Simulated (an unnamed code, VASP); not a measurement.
MgS in VASP and in the unnamed code

```
Mg S
1.0
     0.00000    2.81000    2.81000
     2.81000    0.00000    2.81000
     2.81000    2.81000    0.00000
Mg S
1 1
Direct
  0.00000 0.00000 0.00000
  0.25000 0.25000 0.25000
```

Alike in both runs: task relaxation of cell and atoms; functional LDA; k mesh 6 × 6 × 6; occupations gaussian, width 0.02 eV; no spin polarisation.

|  | VASP | unnamed code |
| --- | --- | --- |
| version | VASP 6.6.1 | unnamed code |
| potentials or method | VASP PAW LDA potentials, release 64 (Mg, S), cutoff 600 eV | scalar-relativistic, plane waves, PAW |
| valence electrons in the cell | 8 | 16 |

```tsv
	VASP	unnamed code	unnamed code less VASP
gap on the k mesh at the Fermi level, each at its own relaxed structure (eV)	3.40	3.36	-0.037
relaxed volume (Å³/atom)	21.77	21.88	+0.108
relaxed cell length with the largest relative difference (Å)	3.949	3.955	+0.0065
```

LDA's correlation is that of Perdew and Zunger in VASP and of Perdew and Wang (1992) in the unnamed code. VASP's potentials hold 8 valence electrons a cell and the unnamed code's 16, so a difference there can come from the potentials and not from the codes.

Run times:

- unnamed code: 1.5 s of wall time on 4 threads of an AMD EPYC 7R43 (Zen 3), started by `dft run input.yaml --threads 4 --pin off --max-ram 10240MiB --backend cpu --events-out ev --progress --plain --runs-dir out`.

Each run was timed once on a host shared with other jobs, which can slow it. The unnamed code's time covers its whole relaxation, of 4 steps. The unnamed code was a development build. These times show the scale of the cost.
